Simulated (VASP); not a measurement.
## Li2S: single point with PBE0

The system is Li2S.

```
CELL_PARAMETERS angstrom
0.00000 2.84529 2.84529
2.84529 0.00000 2.84529
2.84529 2.84529 0.00000
ATOMIC_POSITIONS crystal
S 0.00000 0.00000 0.00000
Li 0.25000 0.25000 0.25000
Li 0.75000 0.75000 0.75000
```

```yaml
Program: VASP 6.6.1
Task: single point
Functional: PBE0
Potentials_or_basis: VASP PAW PBE potentials, release 64 (S, Li_sv)
Cutoff: 650 eV
k_mesh: 6 × 6 × 6
Occupations: gaussian, width 0.01 eV
Spin: no spin polarisation
```

```yaml
Pressure: -0.6 GPa
Band_gap_on_the_k_mesh: 5.03 eV (least direct gap 6.05 eV)
```

Levels at points of the mesh, in eV from the valence-band top:
| k point | band 2 | band 3 | band 4 | band 5 | band 6 | band 7 | band 8 | band 9 | band 10 | band 11 |
| --- | --- | --- | --- | --- | --- | --- | --- | --- | --- | --- |
| (0.00, 0.00, 0.00) | -47.15 | -12.24 | 0.00 | 0.00 | 0.00 | 6.05 | 8.14 | 8.14 | 8.14 | 13.29 |
| (0.50, 0.00, 0.00) | -47.17 | -11.74 | -3.21 | -0.56 | -0.56 | 8.02 | 8.46 | 8.46 | 10.37 | 15.05 |
| (0.50, 0.50, 0.00) | -47.16 | -11.59 | -2.44 | -1.56 | -1.56 | 5.03 | 9.01 | 13.32 | 13.32 | 14.43 |

Wall time 31 min on 1 thread of Intel(R) Xeon(R) Platinum 8259CL CPU @ 2.50GHz (Skylake/Cascade Lake), with other jobs on the host, peak memory 0.23 GiB.

Caveat: the structure was generated, so it needn't be the stable form of Li2S; the PAW data sets were made with another functional, which shifts forces and pressure a little. A k mesh can miss the band edges.
